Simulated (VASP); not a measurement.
Wanted: the native input for a VASP 6.6.1 run.

| Quantity | Value |
| --- | --- |
| Task | single point |
| Functional | PBE |
| Potentials or basis | VASP PAW PBE potentials, release 64 (Ge_d, Sb, Te) |
| Cutoff | 520 eV |
| k mesh | 11 × 11 × 3 |
| Occupations | gaussian, width 0.15 eV |
| Spin | no spin polarisation |
| Dipole correction | no |
| Further INCAR settings | ALGO = Fast; EDIFF = 1e-06; NBANDS = 44 |

The structure of Ge2Sb2Te5 lies in POSCAR:

```
Ge2Sb2Te5
1.0
   -4.2638280272      0.0000000000      0.0000000000
   -2.1319140136     -3.6925833890      0.0000000000
   -4.2640412186     -2.4618453454     18.0657398959
Ge Sb Te
2 2 5
Direct
   -0.3284712053     -0.3284712053      0.4926821739
    0.4476271653      0.4476271653      0.8285178261
    0.1514170802      0.1514170802      0.2728607367
    0.6344388798      0.6344388798      0.0483392633
    0.8929279800      0.8929279800      0.1606000000
   -0.3011451965     -0.3011451965      0.9516702113
    0.4203011565      0.4203011565      0.3695297887
   -0.0473550423     -0.0473550423      0.5710040133
    0.1665110023      0.1665110023      0.7501959867
```

This cell differs from its parent crystal: the part above a cut slid along it.

These files were run (other wordings do the same):

INCAR

```
SYSTEM = Ge2Sb2Te5
PREC     = Accurate       ! precision mode
ENCUT    = 520            ! plane-wave cutoff, eV
EDIFF    = 1E-6           ! SCF threshold, eV
ISMEAR   = 0              ! smearing method
SIGMA    = 0.15           ! smearing width, eV
LREAL    = .FALSE.        ! projectors in reciprocal space
LASPH    = .TRUE.         ! aspherical terms in the spheres
NELM     = 60             ! most SCF steps
ALGO     = Fast           ! electronic algorithm
ISIF     = 2              ! what is computed and relaxed
LWAVE    = .FALSE.        ! write WAVECAR
LCHARG   = .FALSE.        ! write CHGCAR
GGA      = PE             ! functional
NBANDS   = 44             ! bands
```

KPOINTS

```
Automatic mesh
0
G
  11 11 3
  0 0 0
```

Potentials or basis: VASP PAW PBE potentials, release 64 (Ge_d, Sb, Te).

The run is started by

```console
$ cat potpaw_PBE.64/Ge_d/POTCAR potpaw_PBE.64/Sb/POTCAR potpaw_PBE.64/Te/POTCAR > POTCAR
$ mpirun -np 1 vasp_std > vasp.out
```

Results of the run:

- Pressure: 22.3 GPa
- Largest force: 65.862 eV/Å
- Band gap on the k mesh: zero (bands 34 and 35 overlap by 0.40 eV)

Caveat: the cell differs from its parent crystal (the part above a cut slid along it); atoms lie so close that the PAW spheres overlap strongly, which falsifies energies and pressures; the stress differs along the axes, from 1 to 66 GPa; spin-orbit coupling is left out, which moves the levels of the heavy elements; forces of over 1 eV/Å act on the atoms, so gaps and moduli don't describe the material at rest.

Wall time 38 min on 1 thread of Oxide Virtual Turin-like Processor, with other jobs on the host, peak memory 1.1 GiB.
